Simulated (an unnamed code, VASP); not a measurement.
K in VASP and in the unnamed code

The input INCAR:

```
SYSTEM = K
PREC = Accurate
ENCUT = 520
EDIFF = 1E-7
ISMEAR = -1
SIGMA = 0.1
LREAL = .False.
LASPH = .True.
NELM = 60
ALGO = Normal
ISIF = 2
LWAVE = .False.
LCHARG = .False.
GGA = PS
NBANDS = 16
```

Contents of KPOINTS:

```
regular mesh
0
Gamma
  9 9 5
  0 0 0
```

File POSCAR:

```
K
1.0
    4.7623960200     -0.0793732670      0.0000000000
   -2.4499372757      4.1640425735      0.0000000000
    0.0000000000      0.0000000000      7.8299713200
K
2
Direct
    0.3333333333      0.6666666667      0.2500000000
    0.6666666667      0.3333333333      0.7500000000
```

Input for the unnamed code:

```yaml
crystal:
  lattice:
    - [4.76239602, -0.07937326700000001, 0.0]
    - [-2.4499372756666666, 4.1640425735, 0.0]
    - [0.0, 0.0, 7.82997132]
  atoms:
    - { symbol: K, position: [0.3333333333333333, 0.6666666666666666, 0.25] }
    - { symbol: K, position: [0.6666666666666666, 0.3333333333333333, 0.75] }
basis:
  ecutwfc: 520.0
kpoints:
  mp_grid:
    grid: [9, 9, 5]
hamiltonian:
  xc: pbesol
scf:
  occupations:
    method: fermi_dirac
    width: 0.1
output:
  stress: true
```

Alike in both runs: task single point; functional PBEsol; k mesh 9 × 9 × 5; occupations fermi-dirac, width 0.1 eV; no spin polarisation.

```csv
,VASP,unnamed code
version,VASP 6.6.1,unnamed code
potentials or method,"VASP PAW PBE potentials, release 64 (K_sv), cutoff 520 eV","plane waves, PAW"
valence electrons in the cell,18,18
```

|  | VASP | unnamed code | unnamed code less VASP |
| --- | --- | --- | --- |
| pressure (GPa) | -0.2 | -0.2 | +0.01 |
| traceless stress, the component that is largest in VASP (GPa) | 0.06 | 0.06 | 0.000 |

VASP's potentials were made for PBE, not for PBEsol.
